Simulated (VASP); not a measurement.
Wanted: the native input for a VASP 6.6.1 run.

```yaml
Task: single point
Functional: PBE
Dispersion: D3(BJ)
Potentials_or_basis: VASP PAW PBE potentials, release 64 (Cu, N)
Cutoff: 520 eV
k_mesh: 8 × 8 × 1
Occupations: gaussian, width 0.1 eV
Spin: no spin polarisation
Dipole_correction: yes
Further_INCAR_settings: ALGO = Normal; EDIFF = 1e-06; NBANDS = 68
```

The structure of Cu10N lies in POSCAR:

```
Cu10N
1.0
    3.5633715692      0.0000000000      0.0000000000
    0.0000000000      3.5633715692      0.0000000000
    0.0000000000      0.0000000000     26.1267431384
Cu N
10 1
Direct
    0.0000000000      0.5000000000      0.3253371442
    0.5000000000      0.0000000000      0.3253371442
    0.5000000000      0.5000000000      0.3935310931
    0.0000000000      0.0000000000      0.3935310931
    0.0000000000      0.5000000000      0.4619940843
    0.5000000000      0.0000000000      0.4631733345
    0.5000000000      0.5000000000      0.5305735073
    0.0000000000      0.0000000000      0.5305735073
    0.0000000000      0.5000000000      0.6439710223
    0.5000000000      0.0000000000      0.5937537933
    0.5000000000      0.0000000000      0.6604777667
```

One way to write it, as run:

INCAR

```
PREC = Accurate
ENCUT = 520
EDIFF = 1E-6
ISMEAR = 0
SIGMA = 0.1
LREAL = False
LASPH = True
NELM = 80
ALGO = Normal
ISIF = 2
LWAVE = False
LCHARG = False
LDIPOL = True
IDIPOL = 3
DIPOL = 0.5 0.5 0.484
GGA = PE
IVDW = 12
NBANDS = 68
```

KPOINTS

```
Automatic mesh
0
Gamma
  8 8 1
```

Potentials or basis: VASP PAW PBE potentials, release 64 (Cu, N).

The run is started by

```sh
$ cat potpaw_PBE.64/Cu/POTCAR potpaw_PBE.64/N/POTCAR > POTCAR
$ mpirun -np 1 vasp_std > vasp.out
```

It gave:

The largest force is 0.105 eV/Å. The band gap on the k mesh is zero (an odd number of electrons rules out a gap without spin polarisation) and the dispersion energy per atom is -0.419 eV.

It took 13 min on 1 thread of Intel(R) Xeon(R) 6975P-C (Granite Rapids) (shared host), peak memory 0.49 GiB.
